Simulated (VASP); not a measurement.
# Mg3CdS2 (R-3m) in VASP: notebook

The runs below take Mg3CdS2 through single point, relaxation of cell and atoms, with PBE.

Program: VASP 6.6.1. These are calculated values, not measurements. Logs are shortened: lines on timing, memory, paths and dates and some standing lists are left out, and cuts for length are marked.

## 1. The cell of the first run

Symmetry: R-3m, No. 166, trigonal system. The conventional cell has a = 6.320 Å, b = 6.320 Å, c = 15.003 Å, α = 90.00°, β = 90.00°, γ = 120.00°. Within 3.2 Å of Mg (site symmetry 2/m) lie 2 S at 2.45 Å and 2 Cd at 3.10 Å and 4 Mg at 3.16 Å. Cd (site symmetry -3m) has 6 Mg at 3.10 Å and 8 S at 3.75 to 4.14 Å within 4.2 Å. S (site symmetry 3m) has 3 Mg at 2.45 Å within 3.2 Å.

The cell was built from a structure type or drawn by symmetry, and may not be a known phase.

## 2. Single point, PBE

Input file INCAR:

```
SYSTEM = Mg3CdS2
PREC = Accurate
ENCUT = 520
EDIFF = 1E-7
ISMEAR = 0
SIGMA = 0.1
LREAL = .FALSE.
LASPH = .TRUE.
NELM = 100
ALGO = Normal
ISIF = 2
LWAVE = .FALSE.
LCHARG = .FALSE.
GGA = PE
NBANDS = 24
```

Input file KPOINTS:

```
regular mesh
0
G
  6 6 6
  0 0 0
```

Input file POSCAR:

```
Mg3CdS2
1.0
    3.1597740563      1.8242964020      5.0008766758
   -3.1597740563      1.8242964020      5.0008766758
    0.0000000000     -3.6485928040      5.0008766758
Mg Cd S
3 1 2
Direct
    0.0000000000      0.5000000000      0.5000000000
    0.5000000000      0.0000000000      0.5000000000
    0.5000000000      0.5000000000      0.0000000000
    0.5000000000      0.5000000000      0.5000000000
    0.7758235529      0.7758235529      0.7758235529
    0.2241764471      0.2241764471      0.2241764471
```

Potentials or basis: VASP PAW PBE potentials, release 64 (Mg, Cd, S).

Launch:

```console
> cat potpaw_PBE.64/Mg/POTCAR potpaw_PBE.64/Cd/POTCAR potpaw_PBE.64/S/POTCAR > POTCAR
> mpirun -np 1 vasp_std > vasp.out
```

OUTCAR:

```text
SYSTEM = Mg3CdS2
   PREC = Accurate
   ENCUT = 520
   EDIFF = 1E-7
   ISMEAR = 0
   LREAL = .FALSE.
   LASPH = .TRUE.
   NELM = 100
   ISIF = 2
   GGA = PE

 ion  position               nearest neighbor table
   1  0.000  0.500  0.500-   5 2.45   6 2.45   4 3.10   4 3.10   2 3.16   2 3.16   3 3.16   3 3.16

   2  0.500  0.000  0.500-   5 2.45   6 2.45   4 3.10   4 3.10   1 3.16   1 3.16   3 3.16   3 3.16

   3  0.500  0.500  0.000-   5 2.45   6 2.45   4 3.10   4 3.10   2 3.16   1 3.16   2 3.16   1 3.16

   4  0.500  0.500  0.500-   1 3.10   2 3.10   2 3.10   1 3.10   3 3.10   3 3.10
   5  0.776  0.776  0.776-   1 2.45   2 2.45   3 2.45
   6  0.224  0.224  0.224-   1 2.45   2 2.45   3 2.45

  LATTYP: Found a trigonal (rhomboedric) cell.
 ALAT       =     6.1903955428
 COS(alpha) =     0.4789189805

  Lattice vectors:

 A1 = (   3.1597740563,   1.8242964020,   5.0008766758)
 A2 = (  -3.1597740563,   1.8242964020,   5.0008766758)
 A3 = (   0.0000000000,  -3.6485928040,   5.0008766758)

Analysis of symmetry for initial positions (statically):
=====================================================================
 Subroutine PRICEL returns:
 Original cell was already a primitive cell.

 Routine SETGRP: Setting up the symmetry group for a
 trigonal (rhombohedral) supercell.

 Subroutine GETGRP returns: Found 12 space group operations
 (whereof 12 operations were pure point group operations)
 out of a pool of 12 trial point group operations.

The static configuration has the point symmetry D_3d.

Analysis of symmetry for dynamics (positions and initial velocities):
=====================================================================
 Subroutine PRICEL returns:
 Original cell was already a primitive cell.

 Routine SETGRP: Setting up the symmetry group for a
 trigonal (rhombohedral) supercell.

 Subroutine GETGRP returns: Found 12 space group operations
 (whereof 12 operations were pure point group operations)
 out of a pool of 12 trial point group operations.

The dynamic configuration has the point symmetry D_3d.

 Subroutine INISYM returns: Found 12 space group operations
 (whereof 12 operations are pure point group operations),
 and found     1 'primitive' translations

----------------------------------------------------------------------------------------

                                     Primitive cell

  volume of cell :     172.9613

  direct lattice vectors                    reciprocal lattice vectors
     3.159774056  1.824296402  5.000876676     0.158239162  0.091359423  0.066654980
    -3.159774056  1.824296402  5.000876676    -0.158239162  0.091359423  0.066654980
     0.000000000 -3.648592804  5.000876676     0.000000000 -0.182718846  0.066654980

  length of vectors
     6.190395543  6.190395543  6.190395543     0.194496949  0.194496949  0.194496949

  position of ions in fractional coordinates (direct lattice)
     1.000000000  0.500000000  0.500000000
     0.500000000  1.000000000  0.500000000
     0.500000000  0.500000000  1.000000000
     0.500000000  0.500000000  0.500000000
     0.775823553  0.775823553  0.775823553
     0.224176447  0.224176447  0.224176447

  ion indices of the primitive-cell ions
   primitive index   ion index
                 1           1
                 2           2
                 3           3
                 4           4
                 5           5
                 6           6

----------------------------------------------------------------------------------------

 KPOINTS: regular mesh

Automatic generation of k-mesh.
 Grid dimensions read from file:
 generate k-points for:    6    6    6

 Generating k-lattice:

  Cartesian coordinates                     Fractional coordinates (reciprocal lattice)
     0.026373194  0.015226570  0.011109163     0.166666667 -0.000000000  0.000000000
    -0.026373194  0.015226570  0.011109163    -0.000000000  0.166666667  0.000000000
     0.000000000 -0.030453141  0.011109163     0.000000000  0.000000000  0.166666667

  Length of vectors
     0.032416158  0.032416158  0.032416158

  Shift w.r.t. Gamma in fractional coordinates (k-lattice)
     0.000000000  0.000000000  0.000000000

 Subroutine IBZKPT returns following result:
 ===========================================

 Found     32 irreducible k-points:

 Following reciprocal coordinates:
            Coordinates               Weight
  0.000000  0.000000  0.000000      1.000000
  0.166667  0.000000  0.000000      6.000000
  0.333333  0.000000  0.000000      6.000000
  0.500000  0.000000  0.000000      3.000000
  0.166667  0.166667  0.000000      6.000000
  0.333333  0.166667  0.000000     12.000000
[... 16 lines left out ...]
  0.500000  0.500000  0.166667      6.000000
 -0.333333  0.500000  0.166667     12.000000
 [... further k-points ...]
   k-points           NKPTS =     32   k-points in BZ     NKDIM =     32   number of bands    NBANDS=     24
   number of dos      NEDOS =    301   number of ions     NIONS =      6
   total plane-waves  NPLWV = 110592
   dimension x,y,z NGX =    48 NGY =   48 NGZ =   48
   dimension x,y,z NGXF=    96 NGYF=   96 NGZF=   96
   ions per type =               3   1   2
   NGX,Y,Z   is equivalent  to a cutoff of  12.89, 12.89, 12.89 a.u.
   NGXF,Y,Z  is equivalent  to a cutoff of  25.78, 25.78, 25.78 a.u.
 SYSTEM =  Mg3CdS2
   PREC   = accura    normal or accurate (medium, high low for compatibility)
   ISTART =      0    job   : 0-new  1-cont  2-samecut
   ICHARG =      2    charge: 1-file 2-atom 10-const
   ISPIN  =      1    spin polarized calculation?
   LNONCOLLINEAR =      F non collinear calculations
   LSORBIT =      F    spin-orbit coupling
   LASPH  =      T    aspherical Exc in radial PAW
   ENCUT  =  520.0 eV  38.22 Ry    6.18 a.u.  11.51 11.51 11.51*2*pi/ulx,y,z
   NELM   =    100;   NELMIN=  2; NELMDL= -5     # of ELM steps
   EDIFF  = 0.1E-06   stopping-criterion for ELM
   LREAL  =      F    real-space projection
   EDIFFG = 0.1E-05   stopping-criterion for IOM
   NSW    =      0    number of steps for IOM
   IBRION =     -1    ionic relax: 0-MD 1-quasi-New 2-CG
   NFREE  =      0    steps in history (QN), initial steepest desc. (CG)
   ISIF   =      2    stress and relaxation
   ISYM   =      2    0-nonsym 1-usesym 2-fastsym
   POTIM  = 0.5000    time-step for ionic-motion
   TEBEG  =    0.0;   TEEND  =   0.0 temperature during run
   PSTRESS=    0.0 pullay stress
   NELECT =      30.0000    total number of electrons
   NUPDOWN=      -1.0000    fix difference up-down
   EMIN   =  10.00;   EMAX   =-10.00  energy-range for DOS
   EFERMI =   0.00;   METHOD = LEGACY
   ISMEAR =     0;   SIGMA  =   0.10  broadening in eV -4-tet -1-fermi 0-gaus
   EFERMI_NEDOS =   21; number of points for ismear=-14 and -15
   IALGO  =     38    algorithm
   IMIX   =      4    mixing-type and parameters
     AMIX     =   0.40;   BMIX     =  1.00
     AMIX_MAG =   1.60;   BMIX_MAG =  1.00
  volume/ion in A,a.u.               =      28.83       194.53
  Fermi-wavevector in a.u.,A,eV,Ry     =   0.912989  1.725299 11.341126  0.833549
  Thomas-Fermi vector in A             =   2.037449
   LORBIT       =      0    0 simple, 1 ext, 2 COOP (PROOUT), +10 PAW based schemes
   GGA     = PE    functional components
   LHFCALC =     F    Hartree Fock is set to
   AEXX    =    0.0000 exact exchange contribution
   IVDW    =     0    specifies the selected vdW correction
   LEPSILON=     F    determine dielectric tensor
   LRPA    =     F    only Hartree local field effects (RPA)
 non-spin polarized calculation
 Gauss-broadening in eV      SIGMA  =   0.10
  energy-cutoff  :      520.00
  volume of cell :      172.96
 maximum number of plane-waves:      4681
 NGX is ok and might be reduce to    48
   NGX = 23   NGY = 23   NGZ = 23

 number of electron      30.0000002 magnetization

 Free energy of the ion-electron system (eV)
  ---------------------------------------------------
  ext. energy  EPLUGINS =         0.00000000
  ---------------------------------------------------
  free energy    TOTEN  =       -15.57836473 eV

  energy without entropy =      -15.57141468  energy(sigma->0) =      -15.57488970

 E-fermi :   1.7086     XC(G=0):  -7.8073

 val. band max:        1.6746363835   @ k =  -0.1667   0.1667   0.0000
 cond. band min:       1.8214691731   @ k =   0.1667   0.0000   0.0000
 fundamental gap:      0.1468327897
 Fermi energy:         1.7086010922

 k-point     1 :       0.0000    0.0000    0.0000
  band No.  band energies     occupation
      1     -11.0423      2.00000
      2     -10.6292      2.00000
      3      -6.8537      2.00000
      4      -6.8537      2.00000
      5      -6.8127      2.00000
      6      -6.7829      2.00000
[... 16 lines left out ...]
     23       7.3472      0.00000
     24       8.7773      0.00000

 k-point     2 :       0.1667    0.0000    0.0000
  band No.  band energies     occupation
      1     -11.0124      2.00000
      2     -10.6559      2.00000
      3      -6.8535      2.00000
      4      -6.8461      2.00000
      5      -6.8096      2.00000
      6      -6.7821      2.00000
[... 16 lines left out ...]
     23       7.1537      0.00000
     24       8.2711      0.00000

 k-point     3 :       0.3333    0.0000    0.0000
  band No.  band energies     occupation
      1     -10.9330      2.00000
      2     -10.7285      2.00000
      3      -6.8533      2.00000
      4      -6.8325      2.00000
      5      -6.8044      2.00000
      6      -6.7805      2.00000
[... 16 lines left out ...]
     23       6.8324      0.00000
     24       7.5458      0.00000
[... 514 lines left out ...]
 k-point    23 :       0.5000    0.5000    0.1667
  band No.  band energies     occupation
      1     -10.8780      2.00000
      2     -10.7645      2.00000
      3      -6.8353      2.00000
      4      -6.8343      2.00000
      5      -6.7892      2.00000
      6      -6.7812      2.00000
[... 16 lines left out ...]
     23       7.0838      0.00000
     24       7.2969      0.00000

 k-point    24 :      -0.3333    0.5000    0.1667
  band No.  band energies     occupation
      1     -10.8529      2.00000
      2     -10.7886      2.00000
      3      -6.8347      2.00000
      4      -6.8346      2.00000
      5      -6.7901      2.00000
      6      -6.7794      2.00000
[... 16 lines left out ...]
     23       7.0223      0.00000
     24       7.3272      0.00000

 [... further k-points ...]

------------------------ aborting loop because EDIFF is reached ----------------------------------------

  FORCE on cell =-STRESS in cart. coord.  units (eV):
  Direction    XX          YY          ZZ          XY          YZ          ZX
  --------------------------------------------------------------------------------------
  -------------------------------------------------------------------------------------
  Total       -0.0726850     -0.0726850     -0.0588201      0.0000000     -0.0000000     -0.0000000
  in kB       -0.6732971     -0.6732971     -0.5448634      0.0000000     -0.0000000     -0.0000000
  external PRESSURE =      -0.6304859 kB  Pullay stress =       0.0000000 kB

 VOLUME and BASIS-vectors are now :
 -----------------------------------------------------------------------------
  energy-cutoff  :      520.00
  volume of cell :      172.96
      direct lattice vectors                 reciprocal lattice vectors
     3.159774056  1.824296402  5.000876676     0.158239162  0.091359423  0.066654980
    -3.159774056  1.824296402  5.000876676    -0.158239162  0.091359423  0.066654980
     0.000000000 -3.648592804  5.000876676     0.000000000 -0.182718846  0.066654980

 POSITION                                       TOTAL-FORCE (eV/Angst)
 -----------------------------------------------------------------------------------
     -1.57989     -0.91215      5.00088        -0.000000     -0.000000     -0.000000
      1.57989     -0.91215      5.00088        -0.000000      0.000000     -0.000000
      0.00000      1.82430      5.00088         0.000000     -0.000000     -0.000000
      0.00000      0.00000      7.50132        -0.000000      0.000000     -0.000000
      0.00000      0.00000     11.63939        -0.000000     -0.000000     -0.014851
      0.00000      0.00000      3.36324        -0.000000      0.000000      0.014851
 -----------------------------------------------------------------------------------
    total drift:                                0.000000      0.000000     -0.000000

  FREE ENERGIE OF THE ION-ELECTRON SYSTEM (eV)
  ---------------------------------------------------
  free  energy   TOTEN  =       -15.5783647257 eV

  energy  without entropy=      -15.5714146837  energy(sigma->0) =      -15.57488970
```

It took 99 s on 1 thread of AMD EPYC 9R45 (Zen 5), shared host; peak memory 0.37 GiB.

What came out:

- Free energy: -15.5784 eV
- Pressure: -0.1 GPa
- Largest force: 0.015 eV/Å

Forces in eV/Å, atoms in the order of the input:
```
Mg   0.000  0.000  0.000
Mg   0.000  0.000  0.000
Mg   0.000  0.000  0.000
Cd   0.000  0.000  0.000
S    0.000  0.000 -0.015
S    0.000  0.000  0.015
```

## 3. Single point, PBE

This run uses another cell than the first one, of 22.28 Å³/atom.

Input file INCAR:

```
PREC = Accurate ; ENCUT = 520
EDIFF = 1E-6 ; ISMEAR = 0
SIGMA = 0.1 ; LREAL = F
LASPH = T ; NELM = 100
ALGO = Normal ; ISIF = 2
LWAVE = F ; LCHARG = F
GGA = PE ; NBANDS = 24
```

Input file KPOINTS:

```
regular mesh
0
Gamma
  6 6 6
```

Input file POSCAR:

```
Mg3CdS2
1.0
    2.8552751900      1.6484939000      4.7340739400
   -2.8552751900      1.6484939000      4.7340739400
    0.0000000000     -3.2969878000      4.7340739400
Mg Cd S
3 1 2
Direct
    0.0000000000      0.5000000000      0.5000000000
    0.5000000000      0.0000000000      0.5000000000
    0.5000000000      0.5000000000      0.0000000000
    0.5000000000      0.5000000000      0.5000000000
    0.8774220300      0.8774220300      0.8774220300
    0.1225779700      0.1225779700      0.1225779700
```

Potentials or basis: VASP PAW PBE potentials, release 64 (Mg, Cd, S).

Launch:

```console
> cat potpaw_PBE.64/Mg/POTCAR potpaw_PBE.64/Cd/POTCAR potpaw_PBE.64/S/POTCAR > POTCAR
> mpirun -np 1 vasp_std > vasp.out
```

Run time: 77 s. Hardware: 1 thread of AMD EPYC 9R45 (Zen 5), shared host; peak memory 0.35 GiB.

It converged, with:

* Free energy: -13.4279 eV
* Pressure: -3.1 GPa
* Largest force: 0.272 eV/Å
* Band gap on the k mesh: zero (bands 15 and 16 overlap by 0.04 eV)

Forces on the atoms (eV/Å):
```
Mg   0.000  0.000  0.000
Mg   0.000  0.000  0.000
Mg   0.000  0.000  0.000
Cd   0.000  0.000  0.000
S    0.000  0.000  0.272
S    0.000  0.000 -0.272
```

Stress tensor (GPa, compression positive):
```
-0.45  0.00  0.00
 0.00 -0.45  0.00
 0.00  0.00 -8.26
```

Levels at points of the mesh, in eV from the Fermi level:
```
           k point  band 11  band 12  band 13  band 14  band 15  band 16  band 17  band 18  band 19  band 20
(0.00, 0.00, 0.00)    -2.17    -2.16    -2.16    -2.06    -1.21     0.47     1.87     1.87     2.34     2.34
(0.50, 0.00, 0.00)    -2.79    -1.76    -1.62    -1.38    -0.57     0.66     1.71     1.79     2.89     3.05
(0.50, 0.50, 0.00)    -3.67    -0.84    -0.74    -0.59    -0.51     1.80     2.29     2.30     2.65     4.35
(0.50, 0.50, 0.50)    -2.75    -1.71    -1.71    -1.26    -0.85     1.14     1.14     1.61     3.45     3.45
```

Caveat: the cell stands under tension; semilocal functionals underestimate gaps, so a narrow gap can read as zero.

## 4. Relaxation of cell and atoms, PBE

Input file INCAR:

```
SYSTEM = Mg3CdS2
ALGO = Normal
EDIFF = 1E-7
EDIFFG = -0.01
ENCUT = 600
GGA = PE
IBRION = 2
ISIF = 3
ISMEAR = 0
LASPH = .True.
LCHARG = .False.
LREAL = .False.
LWAVE = .False.
NELM = 100
NSW = 100
PREC = Accurate
SIGMA = 0.1
```

Input file KPOINTS:

```
k-points
0
Gamma
  6 6 6
  0 0 0
```

Input file POSCAR:

```
Mg3CdS2
1.0
    3.1597740563      1.8242964020      5.0008766758
   -3.1597740563      1.8242964020      5.0008766758
    0.0000000000     -3.6485928040      5.0008766758
Mg Cd S
3 1 2
Direct
    0.0000000000      0.5000000000      0.5000000000
    0.5000000000      0.0000000000      0.5000000000
    0.5000000000      0.5000000000      0.0000000000
    0.5000000000      0.5000000000      0.5000000000
    0.7758235529      0.7758235529      0.7758235529
    0.2241764471      0.2241764471      0.2241764471
```

Launch:

```console
> cat potpaw_PBE.64/Mg/POTCAR potpaw_PBE.64/Cd/POTCAR potpaw_PBE.64/S/POTCAR > POTCAR
> mpirun -np 1 vasp_std > vasp.out
```

It took 2.2 min on 1 thread of AMD EPYC 9R45 (Zen 5), shared host; peak memory 0.43 GiB.

It converged, with:

| Property | Result |
| --- | --- |
| Free energy | -15.5789 eV |
| Relaxed volume | 28.78 Å³/atom |
| Relaxed cell | a = 6.187 Å, b = 6.187 Å, c = 6.187 Å, α = 61.38°, β = 61.38°, γ = 61.38° |
| Space group after relaxing (to 0.1 Å) | R-3m (No. 166) |
| Energy gained by relaxing | 0.0 meV/atom |
| Ionic steps | 2 |
| Pressure after relaxing | 0.0 GPa |
| Largest force after relaxing | 0.005 eV/Å |

Forces in eV/Å, atoms in the order of the input:
```
Mg   0.000  0.000  0.000
Mg   0.000  0.000  0.000
Mg   0.000  0.000  0.000
Cd   0.000  0.000  0.000
S    0.000  0.000  0.005
S    0.000  0.000 -0.005
```

Final structure:
```
CELL_PARAMETERS angstrom
3.15781 1.82316 4.99832
-3.15781 1.82316 4.99832
0.00000 -3.64633 4.99832
ATOMIC_POSITIONS crystal
Mg 0.00000 0.50000 0.50000
Mg 0.50000 0.00000 0.50000
Mg 0.50000 0.50000 0.00000
Cd 0.50000 0.50000 0.50000
S 0.77578 0.77578 0.77578
S 0.22422 0.22422 0.22422
```

Levels at points of the mesh, in eV from the Fermi level:
```tsv
k point	band 13	band 14	band 15	band 16	band 17	band 18
(0.00, 0.00, 0.00)	-2.85	-2.85	-0.62	0.32	0.32	1.26
(0.50, 0.00, 0.00)	-3.29	-1.58	-0.08	0.47	1.68	1.71
(0.50, 0.50, 0.00)	-2.59	-2.15	-0.63	0.84	1.44	1.81
(0.50, 0.50, 0.50)	-3.27	-2.04	-0.12	1.84	1.84	1.94
```

(Part 1 of 2 ends here.)
